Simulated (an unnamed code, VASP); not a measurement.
## GaN: VASP beside the unnamed code

```
Ga N
1.0
     0.00000    2.31642    2.31642
     2.31642    0.00000    2.31642
     2.31642    2.31642    0.00000
Ga N
1 1
Direct
  0.00000 0.00000 0.00000
  0.25000 0.25000 0.25000
```

Change from the starting cell: hydrostatic strain +3.0%.

Alike in both runs: task single point; functional HSE06; k mesh 6 × 6 × 6; no spin polarisation.

|  | VASP | unnamed code |
| --- | --- | --- |
| version | VASP 6.6.1 | unnamed code |
| potentials or method | VASP PAW PBE potentials, release 64 (Ga_d, N) | plane waves, PAW |
| plane-wave cutoff (eV) | 520 | 420 |
| occupations | gaussian, width 0.01 eV | fixed |
| valence electrons in the cell | 18 | 18 |

|  | VASP | unnamed code | unnamed code less VASP |
| --- | --- | --- | --- |
| gap on the k mesh at the Fermi level (eV) | 2.36 | 2.35 | -0.007 |
| pressure (GPa) | -14.5 | -14.6 | -0.11 |

The unnamed code's warnings: stress exchange threshold loose, stress scf threshold loose.

Cost of the runs:

- unnamed code: 12 s of wall time on 1 NVIDIA H100 GPU, with 2 threads of an AMD EPYC 7R13 (Zen 3).

Each time is that of a single run on a host shared with other jobs, which can slow it. A run may also have computed things that aren't shown. The unnamed code was a development build.
